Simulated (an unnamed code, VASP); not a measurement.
**Al3N: VASP beside the unnamed code**

Contents of INCAR:

```
  ALGO = Normal
  DIPOL = 0.5 0.5 0.361
  EDIFF = 1E-6
  ENCUT = 520
  GGA = PE
  IDIPOL = 3
  ISIF = 2
  ISMEAR = 0
  ISPIN = 2
  LASPH = True
  LCHARG = False
  LDIPOL = True
  LORBIT = 11
  LREAL = False
  LWAVE = False
  MAGMOM = 0 0 0 3
  NBANDS = 19
  NELM = 150
  PREC = Accurate
  SIGMA = 0.1
```

The input KPOINTS:

```
k-points
0
Gamma
  9 9 1
```

POSCAR

```
Al3N
1.0
    2.8567582919      0.0000000000      0.0000000000
   -1.4283791460      2.4740252533      0.0000000000
    0.0000000000      0.0000000000     21.6013781961
Al N
3 1
Direct
    0.6666666667      0.3333333333      0.1851733701
    0.3333333333      0.6666666667      0.2916813827
    0.0000000000      0.0000000000      0.3981865471
    0.3333333333      0.0000000000      0.5680831142
```

Input for the unnamed code:

```yaml
crystal:
  lattice:
    - [2.8567582919, 0.0, 0.0]
    - [-1.428379146, 2.4740252533, 0.0]
    - [0.0, 0.0, 21.6013781961]
  atoms:
    - { symbol: Al, position: [0.6666666667, 0.3333333333, 0.1851733701] }
    - { symbol: Al, position: [0.3333333333, 0.6666666667, 0.2916813827] }
    - { symbol: Al, position: [0.0, 0.0, 0.3981865471] }
    - { symbol: "N", position: [0.3333333333, 0.0, 0.5680831142], spin: 3.0 }
basis:
  ecutwfc: 420
kpoints:
  mp_grid: { grid: [9, 9, 1] }
hamiltonian:
  xc: pbe
  pseudopotentials: { kind: paw, paw: { folder: soft_1 } }
scf:
  occupations: { method: gaussian, width: 0.1 }
output:
  forces: true
  eigenvalues: true
  populations: true
magnetization:
  spin_polarized: true
efield:
  axis: 3
  dipole_correction: true
  ramp_width: 0.04
```

Alike in both runs: task single point; functional PBE; k mesh 9 × 9 × 1; occupations gaussian, width 0.1 eV; collinear spin.

```csv
,VASP,unnamed code
version,VASP 6.6.1,unnamed code
potentials or method,"VASP PAW PBE potentials, release 64 (Al, N)","scalar-relativistic, plane waves, PAW"
plane-wave cutoff (eV),520,420
valence electrons in the cell,14,14
```

```tsv
	VASP	unnamed code	unnamed code less VASP
gap on the k mesh at the Fermi level (eV)	none	none	-
rms of the force components (eV/Å)	0.113	0.114	+0.0001
net moment per atom (μB)	0.70	0.70	0.000
size of the moment on the site where the two differ most (μB)	1.93	2.67	+0.744
```

Site moments also hang on the region over which each program counts them. Atom by atom the forces differ by 0.000 eV/Å (rms over components). A gap of «none» marks a metal or a gap that the smearing closes.

How long it took:

- unnamed code: 27 s of wall time on 1 thread of an Intel Xeon Platinum 8259CL (Skylake/Cascade Lake), started by `dft run input.yaml --threads 1 --pin off --max-ram 3072MiB --backend cpu --events-out ev --progress --plain --runs-dir out`.

Each time is that of a single run on a shared host, so it is rough. A time includes anything else that the run computed. The unnamed code was a development build. These times show the scale of the cost.
